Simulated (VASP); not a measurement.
# Si15C (P1) in VASP: single point with HSE06

Aim: the single point of Si15C with HSE06.

All numbers are computed with VASP 6.6.1; they aren't measurements. Logs are shortened: lines on timing, memory, paths and dates and some standing lists are left out, and cuts for length are marked.

## Step 1: The cell of the first run

The typed cell holds 64 atoms: a = 10.608 Å, b = 10.608 Å, c = 10.608 Å, α = 90.00°, β = 90.00°, γ = 90.00°.

## Step 2: Single point, HSE06

Contents of POSCAR:

```
Si15C
1.0
   10.6075500000      0.0000000000      0.0000000000
    0.0000000000     10.6075500000      0.0000000000
    0.0000000000      0.0000000000     10.6075500000
Si C
60 4
Direct
    0.9853610000      0.0131550000      0.9736540000
    0.0054090000      0.9951160000      0.5073380000
    0.0009610000      0.5068500000      0.9911900000
    0.9985900000      0.5036350000      0.5099940000
    0.4934340000      0.9995110000      0.9923520000
    0.5039540000      0.4949280000      0.0022100000
    0.5004390000      0.5001050000      0.4991390000
    0.1211440000      0.1231470000      0.1199530000
    0.1374460000      0.1050420000      0.6459720000
    0.1256540000      0.6265030000      0.1215750000
    0.1107550000      0.6470550000      0.6419030000
    0.6275810000      0.1244140000      0.1151820000
    0.6123010000      0.1065840000      0.6150940000
    0.6283100000      0.6282950000      0.1254810000
    0.6239690000      0.6269280000      0.6256270000
    0.2499550000      0.2411950000      0.9916680000
    0.2518860000      0.2400620000      0.5098020000
    0.2442290000      0.7574980000      0.9906840000
    0.2497900000      0.7585410000      0.5072430000
    0.7686590000      0.2307580000      0.9805130000
    0.7426470000      0.2430640000      0.5003300000
    0.7573750000      0.7487560000      0.9928530000
    0.7502480000      0.7606470000      0.5105040000
    0.3750740000      0.3651010000      0.1247360000
    0.3717270000      0.3789180000      0.6259310000
    0.3733550000      0.8753520000      0.1236680000
    0.3729720000      0.9023160000      0.6253540000
    0.8753140000      0.3734450000      0.1135300000
    0.8742600000      0.3622890000      0.6305050000
    0.8717230000      0.8816470000      0.1202190000
    0.8945920000      0.8653750000      0.6469450000
    0.2536860000      0.0018200000      0.2536260000
    0.2503730000      0.4976140000      0.2490920000
    0.2408450000      0.5040050000      0.7506840000
    0.7403540000      0.9997160000      0.2567600000
    0.7680810000      0.0109470000      0.7624900000
    0.7513310000      0.4976440000      0.2466990000
    0.7583240000      0.5060080000      0.7498760000
    0.3920790000      0.1074910000      0.3969700000
    0.3533940000      0.1015420000      0.8533620000
    0.3727410000      0.6267980000      0.3775750000
    0.3761490000      0.6253540000      0.8749890000
    0.8763540000      0.1234760000      0.3776030000
    0.8712540000      0.6285250000      0.3763820000
    0.9000010000      0.6488000000      0.8544000000
    0.0000920000      0.2527890000      0.2491500000
    0.9871370000      0.2243280000      0.7667010000
    0.9981560000      0.7520380000      0.2456780000
    0.5023920000      0.2407430000      0.2538280000
    0.4933370000      0.2408610000      0.7458320000
    0.5014240000      0.7574240000      0.2576850000
    0.4979100000      0.7607420000      0.7462710000
    0.1267260000      0.3736010000      0.3820010000
    0.1186050000      0.3676520000      0.8736700000
    0.1249380000      0.8741100000      0.3725060000
    0.1245650000      0.8802530000      0.8411440000
    0.6253290000      0.3741720000      0.3729040000
    0.6325110000      0.3672140000      0.8723460000
    0.6047570000      0.8943460000      0.4033410000
    0.6312770000      0.8794610000      0.8748110000
    0.4936880000      0.0004710000      0.5131670000
    0.2497200000      0.9923430000      0.7401840000
    0.8731230000      0.1231180000      0.8723920000
    0.0099030000      0.7603270000      0.7473680000
```

Contents of INCAR.step1:

```
PREC = Accurate ; ENCUT = 520
EDIFF = 1E-5 ; ISMEAR = -1
SIGMA = 0.05 ; LREAL = Auto
LASPH = T ; NELM = 60
ALGO = Normal ; ISIF = 2
LWAVE = T ; LCHARG = F
GGA = PE ; NBANDS = 166
NCORE = 4
```

Contents of INCAR.step2:

```
PREC = Accurate ; ENCUT = 520
EDIFF = 1E-6 ; ISMEAR = -1
SIGMA = 0.05 ; LREAL = Auto
LASPH = T ; NELM = 60
ALGO = Normal ; ISIF = 2
LWAVE = F ; LCHARG = F
GGA = PE ; LHFCALC = T
HFSCREEN = 0.2079 ; PRECFOCK = Fast
ISTART = 1 ; NBANDS = 166
NCORE = 4
```

Contents of KPOINTS:

```
Automatic mesh
0
Gamma
  1 1 1
```

Potentials or basis: VASP PAW PBE potentials, release 64 (Si, C).

Run with:

```
$ cat potpaw_PBE.64/Si/POTCAR potpaw_PBE.64/C/POTCAR > POTCAR
$ cp INCAR.step1 INCAR
$ mpirun -np 4 vasp_gam > vasp.out
$ cp INCAR.step2 INCAR
$ mpirun -np 4 vasp_gam > vasp.out
```

OUTCAR:

```text
PREC = Accurate
   ENCUT = 520
   EDIFF = 1E-6
   ISMEAR = -1
   LREAL = Auto
   LASPH = T
   NELM = 60
   ISIF = 2
   GGA = PE
   LHFCALC = T
   HFSCREEN = 0.2079
   PRECFOCK = Fast
   ISTART = 1

 ion  position               nearest neighbor table
   1  0.985  0.013  0.974-  63 1.98  30 2.41   8 2.42  56 2.48  47 3.14
   2  0.005  0.995  0.507-  55 2.30  31 2.34   9 2.34  43 2.37
   3  0.001  0.507  0.991-  10 2.30  54 2.30  28 2.34  45 2.35
   4  0.999  0.504  0.510-  44 2.36  53 2.37  29 2.37  11 2.38
   5  0.493  1.000  0.992-  26 2.30  60 2.31  12 2.34  40 2.36
   6  0.504  0.495  0.002-  14 2.33  24 2.34  42 2.36  58 2.36
   7  0.500  0.500  0.499-  41 2.30  25 2.31  15 2.31  57 2.31
[... 37 lines left out ...]
  45  0.900  0.649  0.854-  64 2.01   3 2.35  22 2.36  38 2.40
  46  0.000  0.253  0.249-   8 2.33  53 2.33  28 2.34  43 2.34
  47  0.987  0.224  0.767-  63 1.97  54 2.35  29 2.38   9 2.40   1 3.14
  48  0.998  0.752  0.246-  55 2.30  10 2.31  44 2.33  30 2.34
  49  0.502  0.241  0.254-  57 2.30  24 2.33  12 2.33  39 2.38
  50  0.493  0.241  0.746-  25 2.33  13 2.35  40 2.39  58 2.40
  51  0.501  0.757  0.258-  41 2.32  26 2.33  14 2.38  59 2.39
  52  0.498  0.761  0.746-  15 2.33  60 2.33  42 2.37  27 2.38
  53  0.127  0.374  0.382-  46 2.33  33 2.33   4 2.37  17 2.37
[... 9 lines left out ...]
  63  0.873  0.123  0.872-  20 1.96  47 1.97   1 1.98  36 2.00
  64  0.010  0.760  0.747-  11 1.96  31 1.97  45 2.01  56 2.02

  LATTYP: Found a simple cubic cell.
 ALAT       =    10.6075500000

  Lattice vectors:

 A1 = (  10.6075500000,   0.0000000000,   0.0000000000)
 A2 = (   0.0000000000,  10.6075500000,   0.0000000000)
 A3 = (   0.0000000000,   0.0000000000,  10.6075500000)

Analysis of symmetry for initial positions (statically):
=====================================================================
 Subroutine PRICEL returns:
 Original cell was already a primitive cell.

 Routine SETGRP: Setting up the symmetry group for a
 simple cubic supercell.

 Subroutine GETGRP returns: Found  1 space group operations
 (whereof  1 operations were pure point group operations)
 out of a pool of 48 trial point group operations.

The static configuration has the point symmetry C_1 .

Analysis of symmetry for dynamics (positions and initial velocities):
=====================================================================
 Subroutine PRICEL returns:
 Original cell was already a primitive cell.

 Routine SETGRP: Setting up the symmetry group for a
 simple cubic supercell.

 Subroutine GETGRP returns: Found  1 space group operations
 (whereof  1 operations were pure point group operations)
 out of a pool of 48 trial point group operations.

The dynamic configuration has the point symmetry C_1 .

 Subroutine INISYM returns: Found  1 space group operations
 (whereof  1 operations are pure point group operations),
 and found     1 'primitive' translations

----------------------------------------------------------------------------------------

                                     Primitive cell

  volume of cell :    1193.5628

  direct lattice vectors                    reciprocal lattice vectors
    10.607550000  0.000000000  0.000000000     0.094272476  0.000000000  0.000000000
     0.000000000 10.607550000  0.000000000     0.000000000  0.094272476  0.000000000
     0.000000000  0.000000000 10.607550000     0.000000000  0.000000000  0.094272476

  length of vectors
    10.607550000 10.607550000 10.607550000     0.094272476  0.094272476  0.094272476

  position of ions in fractional coordinates (direct lattice)
     0.985361000  0.013155000  0.973654000
     0.005409000  0.995116000  0.507338000
     0.000961000  0.506850000  0.991190000
     0.998590000  0.503635000  0.509994000
     0.493434000  0.999511000  0.992352000
     0.503954000  0.494928000  0.002210000
[... 56 lines left out ...]
     0.873123000  0.123118000  0.872392000
     0.009903000  0.760327000  0.747368000

  ion indices of the primitive-cell ions
   primitive index   ion index
                 1           1
                 2           2
                 3           3
                 4           4
                 5           5
                 6           6
[... 56 lines left out ...]
                63          63
                64          64

----------------------------------------------------------------------------------------

 KPOINTS: Automatic mesh

Automatic generation of k-mesh.
 Grid dimensions read from file:
 generate k-points for:    1    1    1

 Generating k-lattice:

  Cartesian coordinates                     Fractional coordinates (reciprocal lattice)
     0.094272476  0.000000000  0.000000000     1.000000000  0.000000000  0.000000000
     0.000000000  0.094272476  0.000000000     0.000000000  1.000000000  0.000000000
     0.000000000  0.000000000  0.094272476     0.000000000  0.000000000  1.000000000

  Length of vectors
     0.094272476  0.094272476  0.094272476

  Shift w.r.t. Gamma in fractional coordinates (k-lattice)
     0.000000000  0.000000000  0.000000000

 Subroutine IBZKPT returns following result:
 ===========================================

 Found      1 irreducible k-points:

 Following reciprocal coordinates:
            Coordinates               Weight
  0.000000  0.000000  0.000000      1.000000
   k-points           NKPTS =      1   k-points in BZ     NKDIM =      1   number of bands    NBANDS=    166
   number of dos      NEDOS =    301   number of ions     NIONS =     64
   total plane-waves  NPLWV = 512000
   dimension x,y,z NGX =    80 NGY =   80 NGZ =   80
   dimension x,y,z NGXF=   160 NGYF=  160 NGZF=  160
   ions per type =              60   4
   NGX,Y,Z   is equivalent  to a cutoff of  12.54, 12.54, 12.54 a.u.
   NGXF,Y,Z  is equivalent  to a cutoff of  25.08, 25.08, 25.08 a.u.
 SYSTEM =  unknown system
   PREC   = accura    normal or accurate (medium, high low for compatibility)
   ISTART =      1    job   : 0-new  1-cont  2-samecut
   ICHARG =      0    charge: 1-file 2-atom 10-const
   ISPIN  =      1    spin polarized calculation?
   LNONCOLLINEAR =      F non collinear calculations
   LSORBIT =      F    spin-orbit coupling
   LASPH  =      T    aspherical Exc in radial PAW
   ENCUT  =  520.0 eV  38.22 Ry    6.18 a.u.  19.72 19.72 19.72*2*pi/ulx,y,z
   NELM   =     60;   NELMIN=  2; NELMDL=  0     # of ELM steps
   EDIFF  = 0.1E-05   stopping-criterion for ELM
   LREAL  =      T    real-space projection
   EDIFFG = 0.1E-04   stopping-criterion for IOM
   NSW    =      0    number of steps for IOM
   IBRION =     -1    ionic relax: 0-MD 1-quasi-New 2-CG
   NFREE  =      0    steps in history (QN), initial steepest desc. (CG)
   ISIF   =      2    stress and relaxation
   ISYM   =      3    0-nonsym 1-usesym 2-fastsym
   POTIM  = 0.5000    time-step for ionic-motion
   TEBEG  =    0.0;   TEEND  =   0.0 temperature during run
   PSTRESS=    0.0 pullay stress
   NELECT =     256.0000    total number of electrons
   NUPDOWN=      -1.0000    fix difference up-down
   EMIN   =  10.00;   EMAX   =-10.00  energy-range for DOS
   EFERMI =   0.00;   METHOD = LEGACY
   ISMEAR =    -1;   SIGMA  =   0.05  broadening in eV -4-tet -1-fermi 0-gaus
   EFERMI_NEDOS =   21; number of points for ismear=-14 and -15
   IALGO  =     38    algorithm
   IMIX   =      1    mixing-type and parameters
     AMIX     =   0.40;   BMIX     =  1.00
     AMIX_MAG =   1.60;   BMIX_MAG =  1.00
  volume/ion in A,a.u.               =      18.65       125.85
  Fermi-wavevector in a.u.,A,eV,Ry     =   0.979956  1.851848 13.065851  0.960313
  Thomas-Fermi vector in A             =   2.110849
   LORBIT       =      0    0 simple, 1 ext, 2 COOP (PROOUT), +10 PAW based schemes
   GGA     = PE    functional components
   LHFCALC =     T    Hartree Fock is set to
   PRECFOCK=fast      Normal, Fast or Accurate (Low or Medium for compatibility)
   ENCUT4O =  -1.0   cutoff for four orbital integrals eV
   NKREDX  =     1    reduce k-point grid by
   NKREDY  =     1    reduce k-point grid by
   NKREDZ  =     1    reduce k-point grid by
   AEXX    =    0.2500 exact exchange contribution
   HFSCREEN=    0.2079 screening length (either q_TF or 0.3 A-1)
   HFSCREENC=   0.2079 screening length for correlation (either q_TF or 0.3 A-1)
   ENCUTFOCK=  -1.0 apply spherical cutoff to Coloumb kernel
   IVDW    =     0    specifies the selected vdW correction
   LEPSILON=     F    determine dielectric tensor
   LRPA    =     F    only Hartree local field effects (RPA)
 non-spin polarized calculation
  energy-cutoff  :      520.00
  volume of cell :     1193.56
 maximum number of plane-waves:     15984
 NGX is ok and might be reduce to    80

 number of electron     256.0000000 magnetization

 Free energy of the ion-electron system (eV)
  ---------------------------------------------------
  ext. energy  EPLUGINS =         0.00000000
  ---------------------------------------------------
  free energy    TOTEN  =      -407.69845953 eV

  energy without entropy =     -407.69832982  energy(sigma->0) =     -407.69839467

 E-fermi :   6.4238     XC(G=0):  -7.9914

 val. band max:        5.9050938983   @ k =   0.0000   0.0000   0.0000
 cond. band min:       6.9347953061   @ k =   0.0000   0.0000   0.0000
 fundamental gap:      1.0297014078
 Fermi energy:         6.4238324134

 k-point     1 :       0.0000    0.0000    0.0000
  band No.  band energies     occupation
      1      -9.0209      2.00000
      2      -8.5461      2.00000
      3      -8.4494      2.00000
      4      -8.0142      2.00000
      5      -7.0925      2.00000
      6      -6.3335      2.00000
[... 132 lines left out ...]
    139       7.8065      0.00000
    140       7.8160      0.00000
 [bands above 140 left out]

------------------------ aborting loop because EDIFF is reached ----------------------------------------

  FORCE on cell =-STRESS in cart. coord.  units (eV):
  Direction    XX          YY          ZZ          XY          YZ          ZX
  --------------------------------------------------------------------------------------
  -------------------------------------------------------------------------------------
  Total        0.8397553      1.0060407      2.0826359     -0.6553298     -0.4545007      1.2945147
  in kB        1.1272444      1.3504574      2.7956234     -0.8796811     -0.6100984      1.7376900
  external PRESSURE =       1.7577751 kB  Pullay stress =       0.0000000 kB

 VOLUME and BASIS-vectors are now :
 -----------------------------------------------------------------------------
  energy-cutoff  :      520.00
  volume of cell :     1193.56
      direct lattice vectors                 reciprocal lattice vectors
    10.607550000  0.000000000  0.000000000     0.094272476  0.000000000  0.000000000
     0.000000000 10.607550000  0.000000000     0.000000000  0.094272476  0.000000000
     0.000000000  0.000000000 10.607550000     0.000000000  0.000000000  0.094272476

 POSITION                                       TOTAL-FORCE (eV/Angst)
 -----------------------------------------------------------------------------------
     10.45227      0.13954     10.32808        -0.017955      0.013997      0.027200
      0.05738     10.55574      5.38161         0.039916     -0.034274      0.026520
      0.01019      5.37644     10.51410         0.071680     -0.024780      0.024163
     10.59259      5.34233      5.40979        -0.027189     -0.013334     -0.003181
      5.23413     10.60236     10.52642         0.025178     -0.087567      0.015272
      5.34572      5.24997      0.02344        -0.007437      0.000829      0.000883
[... 56 lines left out ...]
      9.26170      1.30598      9.25394         0.050886     -0.010827     -0.045714
      0.10505      8.06521      7.92774        -0.027231      0.000776     -0.017595
 -----------------------------------------------------------------------------------
    total drift:                               -0.010774     -0.016533      0.003653

  FREE ENERGIE OF THE ION-ELECTRON SYSTEM (eV)
  ---------------------------------------------------
  free  energy   TOTEN  =      -407.6984595263 eV

  energy  without entropy=     -407.6983298230  energy(sigma->0) =     -407.69839467
```

It took 8.8 min on 4 MPI ranks of Oxide Virtual Turin-like, shared host; peak memory 0.46 GiB.

Results:

```yaml
Free_energy: -407.6985 eV
Pressure: 0.2 GPa
Largest_force: 0.140 eV/Å
Band_gap_on_the_k_mesh: 1.03 eV
```

Forces in eV/Å, atoms in the order of the input:
```
Si  -0.018  0.014  0.027
Si   0.040 -0.034  0.027
Si   0.072 -0.025  0.024
Si  -0.027 -0.013 -0.003
Si   0.025 -0.088  0.015
Si  -0.007  0.001  0.001
Si  -0.034  0.022  0.015
Si   0.021  0.077 -0.033
Si   0.015 -0.051 -0.059
Si  -0.034  0.007 -0.021
Si  -0.005 -0.020  0.007
Si  -0.024 -0.032  0.057
Si  -0.042  0.101 -0.024
Si   0.025 -0.045 -0.011
Si   0.034  0.028 -0.009
Si  -0.088 -0.002  0.032
Si   0.033  0.068  0.022
Si   0.062 -0.047  0.027
Si  -0.054  0.009 -0.047
Si  -0.022  0.030 -0.034
Si   0.042  0.001 -0.024
Si  -0.030  0.126  0.044
Si  -0.039 -0.061  0.047
Si   0.016  0.002 -0.011
Si  -0.004 -0.074 -0.027
Si  -0.003  0.052 -0.003
Si   0.011 -0.031  0.011
Si   0.031  0.001  0.031
Si  -0.043  0.052 -0.019
Si  -0.023 -0.107 -0.019
Si   0.037 -0.006 -0.045
Si  -0.020 -0.138 -0.008
Si  -0.026 -0.003  0.024
Si   0.035  0.008  0.017
Si   0.041  0.022 -0.025
Si  -0.009 -0.058  0.064
Si  -0.044  0.021 -0.007
Si  -0.034 -0.060 -0.076
Si  -0.019  0.020  0.007
Si   0.037  0.025  0.009
Si   0.035 -0.017 -0.007
Si  -0.047  0.031 -0.016
Si  -0.054  0.003 -0.018
Si   0.017 -0.011  0.001
Si  -0.012 -0.029  0.001
Si   0.031 -0.002  0.006
Si  -0.025  0.039  0.034
Si   0.039  0.046  0.013
Si   0.047  0.069 -0.035
Si   0.011  0.015 -0.053
Si  -0.055  0.012  0.016
Si   0.062 -0.013  0.043
Si  -0.007 -0.006 -0.023
Si   0.020  0.035  0.043
Si   0.012  0.031  0.037
Si   0.008 -0.014  0.005
Si  -0.003 -0.037  0.013
Si  -0.014  0.020  0.024
Si   0.016 -0.005 -0.034
Si  -0.029 -0.014  0.025
C    0.044 -0.005 -0.040
C   -0.045  0.070  0.028
C    0.051 -0.011 -0.046
C   -0.027  0.001 -0.018
```

Caveat: the k points lie up to 0.59 Å⁻¹ apart; the PAW data sets were made with another functional, which shifts forces and pressure a little. A k mesh can miss the band edges.
